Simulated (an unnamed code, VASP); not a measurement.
# One calculation of Al2O3, two programs

```
Al O
1.0
    -3.00347    0.00002   -0.00016
    -0.00004    5.20141   -0.00003
     1.50144   -0.86689   -5.77919
Al O
4 6
Cartesian
  -1.5019 2.6008 -3.3471
  -0.0001 0.0001 -3.3470
  -1.5018 4.3344 -0.4622
  -0.0001 1.7337 -0.4621
  -1.5018 2.6005 -0.4866
  0.0000 -0.0002 -0.4863
  -0.0003 3.4678 -4.3136
  -1.5019 0.8671 -4.3137
  -1.5019 4.3346 -2.4237
  -0.0002 1.7338 -2.4236
```

Change from the starting cell: all atoms moved at random, sigma 0.4 Å a component, cell strained at random, sigma 0.06; relaxed back.

Alike in both runs: functional r2SCAN; k mesh 8 × 4 × 8; occupations gaussian, width 0.05 eV; no spin polarisation.

The unnamed code relaxed the structure, and its values are those at the end. VASP's run is a single point on that final structure, the one shown.

```csv
,VASP,unnamed code
version,VASP 6.6.1,unnamed code
potentials or method,"VASP PAW PBE potentials, release 64 (Al, O), cutoff 660 eV","scalar-relativistic, plane waves, PAW"
valence electrons in the cell,48,48
```

```csv
,VASP,unnamed code,unnamed code less VASP
gap on the k mesh at the Fermi level (eV),5.08,5.06,-0.014
least direct gap on the mesh (eV),5.08,5.06,-0.014
pressure (GPa),-0.7,-0.1,+0.65
rms of the force components (eV/Å),0.004,0.001,-0.0031
```

VASP's potentials were made for PBE, not for r2SCAN.

Cost of the runs:

- unnamed code: 11 min of wall time on 2 threads of an Arm Neoverse V2, started by `dft run input.yaml --threads 2 --pin off --max-ram 5120MiB --backend cpu --events-out ev --progress --plain --runs-dir out`.

Each time is that of a single run on a shared host, so it is rough. The unnamed code's time covers its whole relaxation, of 15 steps. The unnamed code was a development build.
